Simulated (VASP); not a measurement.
## SrO: single point with LDA

Crystal: SrO.

```xyz
2
Lattice="0.0000 2.5322 2.5322 2.5322 0.0000 2.5322 2.5322 2.5322 0.0000" Properties=species:S:1:pos:R:3 pbc="T T T"
Sr    0.0000    0.0000    0.0000
O     2.5322    2.5322    2.5322
```

```
Program                : VASP 6.6.1
Task                   : single point
Functional             : LDA
Potentials or basis    : VASP PAW LDA potentials, release 64 (Sr_sv, O)
Cutoff                 : 600 eV
k mesh                 : 8 × 8 × 8
Occupations            : gaussian, width 0.01 eV
Spin                   : no spin polarisation
Dipole correction      : no
Further INCAR settings : ALGO = Normal; EDIFF = 1e-06; NBANDS = 15
```

The pressure is 0.7 GPa and the band gap on the k mesh is 3.06 eV (least direct gap 3.11 eV).

Levels at points of the mesh, in eV from the valence-band top:
| k point | band 6 | band 7 | band 8 | band 9 | band 10 | band 11 |
| --- | --- | --- | --- | --- | --- | --- |
| (0.00, 0.00, 0.00) | 0.00 | 0.00 | 0.00 | 4.13 | 6.20 | 6.20 |
| (0.50, 0.00, 0.00) | -2.33 | -1.25 | -1.25 | 6.64 | 8.63 | 9.07 |
| (0.50, 0.50, 0.00) | -0.34 | -0.05 | -0.05 | 3.06 | 8.11 | 10.49 |

Run time: 16 s on 1 thread of Intel Xeon 8481C, on a shared host, peak memory 0.16 GiB.

A k mesh can miss the band edges.
